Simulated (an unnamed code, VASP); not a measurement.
# La5Br2Cl2O4 in VASP and in the unnamed code

```
La Br Cl O
1.0
    -4.14308   -4.14308    0.00000
     4.14308   -4.14308    0.00000
     0.00000    0.00000    7.30544
La Br Cl O
5 2 2 4
Direct
  0.51562 0.51472 0.17043
  0.02371 0.47712 0.87933
  0.98609 0.98520 0.17041
  0.47518 0.02563 0.84870
  0.80292 0.69800 0.59757
  0.02130 0.47949 0.31459
  0.49686 0.00400 0.38779
  0.40407 0.47908 0.64318
  0.02185 0.09683 0.64317
  0.25899 0.76535 0.01312
  0.26158 0.23925 0.04088
  0.73546 0.24184 0.01308
  0.74139 0.75943 0.98426
```

Alike in both runs: functional PBE; dispersion D3(BJ); k mesh 2 × 2 × 2; occupations gaussian, width 0.05 eV; collinear spin.

The unnamed code relaxed the structure, and its values are those at the end. VASP's run is a single point on that final structure, the one shown.

```csv
,VASP,unnamed code
version,VASP 6.6.1,unnamed code
potentials or method,"VASP PAW PBE potentials, release 64 (La, Br, Cl, O)","scalar-relativistic, plane waves, PAW"
plane-wave cutoff (eV),520,420
valence electrons in the cell,107,107
```

```tsv
	VASP	unnamed code	unnamed code less VASP
rms of the force components (eV/Å)	0.008	0.005	-0.0030
net moment per atom (μB)	0.06	0.06	0.000
size of the moment on the site where the two differ most (μB)	0.23	0.14	-0.096
```

Site moments also hang on the region over which each program counts them.

The k mesh is coarse, so the values compare programs but aren't converged. Neither program's run includes spin-orbit coupling.

Time and hardware:

|  | VASP | unnamed code |
| --- | --- | --- |
| wall time | not given | 231 s |
| run on | 1 core | 2 threads |
| processor | Intel Xeon 6975P-C (Granite Rapids) | Intel Xeon Platinum 8488C (Sapphire Rapids) |
| launch command | `mpirun -np 1 vasp_std > vasp.out` | `dft run input.yaml --threads 2 --pin off --max-ram 5120MiB --backend cpu --events-out ev --progress --plain --runs-dir out` |

Each time is that of a single run on a host shared with other jobs, which can slow it. The unnamed code's time covers its whole relaxation, of 19 steps. The unnamed code was a development build.
